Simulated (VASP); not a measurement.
**AlIn3N4: single point with PBEsol**

Crystal: AlIn3N4.

```
Al In N
1.0
     3.53693    0.00000    0.00000
    -1.76846    3.06307    0.00000
     0.00000    0.00000   10.72888
Al In N
1 3 4
Direct
  0.70978 0.35468 0.20342
  0.66265 0.31053 0.69765
  0.29283 0.64889 0.43308
  0.31416 0.71138 0.94676
  0.33734 0.70921 0.15604
  0.37482 0.71183 0.63764
  0.63587 0.30493 0.36608
  0.66609 0.39849 0.90295
```

- Program: VASP 6.6.1
- Task: single point
- Functional: PBEsol
- Potentials or basis: VASP PAW PBE potentials, release 64 (Al, In_d, N)
- Cutoff: 520 eV
- k mesh: 4 × 4 × 1
- Occupations: gaussian, width 0.01 eV
- Spin: no spin polarisation
- Dipole correction: no
- Further INCAR settings: ALGO = Normal; EDIFF = 1e-06; NBANDS = 41

| Item | Value |
| --- | --- |
| Pressure | -0.5 GPa |
| Largest force | 3.439 eV/Å |
| Band gap on the k mesh | 0.24 eV |

Forces in eV/Å, atoms in the order of the input:
```
Al  -0.678 -0.060 -2.747
In  -0.050  3.342  0.747
In   0.639 -0.013 -0.085
In   0.634  0.655  1.983
N    0.374 -0.196 -0.034
N   -0.253 -3.273 -1.026
N   -0.318  0.503  2.664
N   -0.347 -0.958 -1.503
```

Stress tensor (GPa, compression positive):
```
-5.85  0.14  0.94
 0.14 -0.33  2.80
 0.94  2.80  4.64
```

Levels at points of the mesh, in eV from the valence-band top:
```csv
k point,band 27,band 28,band 29,band 30,band 31,band 32,band 33,band 34,band 35,band 36
"(0.00, 0.00, 0.00)",-0.59,-0.39,-0.25,-0.11,0.00,0.24,2.23,2.81,3.64,6.57
"(0.50, 0.00, 0.00)",-1.93,-1.90,-1.36,-0.86,-0.61,3.24,3.66,4.31,4.51,4.98
"(0.00, 0.50, 0.00)",-2.01,-1.71,-1.57,-0.68,-0.63,3.22,3.51,4.10,4.63,5.24
"(0.50, 0.50, 0.00)",-1.98,-1.71,-1.50,-0.92,-0.67,3.06,3.50,4.06,4.39,5.36
```

Wall time 110 s on 1 thread of Intel Xeon 8259CL, with other jobs on the host, peak memory 0.25 GiB.

Caveat: the k points lie up to 0.59 Å⁻¹ apart; semilocal functionals underestimate gaps, and a narrow one can read as zero; the PAW data sets were made with another functional, which shifts forces and pressure a little; spin-orbit coupling is left out, which moves the levels of the heavy elements.
